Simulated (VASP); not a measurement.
A run of VASP 6.6.1 is set up as follows.

INCAR

```
ALGO = Normal
EDIFF = 1E-6
ENCUT = 500
GGA = PE
GGA_COMPAT = F
ISIF = 2
ISMEAR = -1
LASPH = T
LCHARG = F
LREAL = F
LWAVE = F
NBANDS = 12
NELM = 120
PREC = Accurate
SIGMA = 0.08
```

File KPOINTS:

```
k-points
0
Gamma
  16 16 16
```

POSCAR

```
Ag
1.0
    0.0000000000      2.0590008565      2.1055016720
    2.0590008565      0.0000000000      2.1055016720
    2.0590008565      2.0590008565      0.0000000000
Ag
1
Direct
    0.0000000000      0.0000000000      0.0000000000
```

Potentials or basis: VASP PAW PBE potentials, release 64 (Ag).

Run with:

```bash
$ cat potpaw_PBE.64/Ag/POTCAR > POTCAR
$ mpirun -np 1 vasp_std > vasp.out
```

Q: What does it give for the band gap on the k mesh?

A: Zero (an odd number of electrons rules out a gap without spin polarisation).

Q: What does it give for the pressure?

A: -0.1 GPa.

Stress tensor (GPa, compression positive):
```
 0.13  0.00  0.00
 0.00  0.13  0.00
 0.00  0.00 -0.58
```

Cost: the PBE single point behind this took 38 s of wall time on one MPI rank of Intel Xeon (Emerald Rapids). The host was shared, so the time is rough.
